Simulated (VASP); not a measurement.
Set up this calculation in VASP 6.6.1, as the native input.

* Task: single point
* Functional: HSE06
* Potentials or basis: VASP PAW PBE potentials, release 64 (Zr_sv)
* Cutoff: 520 eV
* k mesh: 6 × 6 × 4
* Occupations: fermi-dirac, width 0.05 eV
* Spin: no spin polarisation
* Dipole correction: no
* Grid for exact exchange (PRECFOCK): Normal
* Further INCAR settings: ALGO = Normal; EDIFF = 1e-07; NBANDS = 19
* Share of exact exchange: 0.25
* Screening parameter: 0.2079 1/Å

Crystal: Zr.

```
Zr
1.0
     3.16602    0.00000    0.00000
    -1.58301    2.74186    0.00000
     0.00000    0.00000    5.04193
Zr
2
Direct
  0.66667 0.33333 0.75000
  0.33333 0.66667 0.25000
```

These files were run (other wordings do the same):

POSCAR

```
Zr
1.0
    3.1660223034      0.0000000000      0.0000000000
   -1.5830111517      2.7418557436      0.0000000000
    0.0000000000      0.0000000000      5.0419297016
Zr
2
Direct
    0.6666666667      0.3333333333      0.7500000000
    0.3333333333      0.6666666667      0.2500000000
```

INCAR.step1

```
ALGO = Normal ; EDIFF = 1E-5
ENCUT = 520 ; GGA = PE
ISIF = 2 ; ISMEAR = -1
LASPH = True ; LCHARG = False
LREAL = False ; LWAVE = True
NBANDS = 19 ; NELM = 100
PREC = Accurate ; SIGMA = 0.05
```

INCAR.step2

```
ALGO = Normal ; EDIFF = 1E-7
ENCUT = 520 ; GGA = PE
HFSCREEN = 0.2079 ; ISIF = 2
ISMEAR = -1 ; ISTART = 1
LASPH = True ; LCHARG = False
LHFCALC = True ; LREAL = False
LWAVE = False ; NBANDS = 19
NELM = 100 ; PREC = Accurate
PRECFOCK = Normal ; SIGMA = 0.05
```

KPOINTS

```
k-points
0
Gamma
  6 6 4
```

Potentials or basis: VASP PAW PBE potentials, release 64 (Zr_sv).

Run with:

```bash
$ cat potpaw_PBE.64/Zr_sv/POTCAR > POTCAR
$ cp INCAR.step1 INCAR
$ mpirun -np 1 vasp_std > vasp.out
$ cp INCAR.step2 INCAR
$ mpirun -np 1 vasp_std > vasp.out
```

Results of the run:

* Pressure: 7.3 GPa
* Band gap on the k mesh: zero (bands 12 and 13 overlap by 1.42 eV)

Caveat: the k points lie up to 0.38 Å⁻¹ apart, too coarse for converged energies and pressures of a metal; the PAW data sets were made with another functional, which shifts forces and pressure a little.

Wall time 76 min on 1 thread of AMD EPYC 7R13 Processor (Zen 3), with other jobs on the host, peak memory 0.25 GiB.
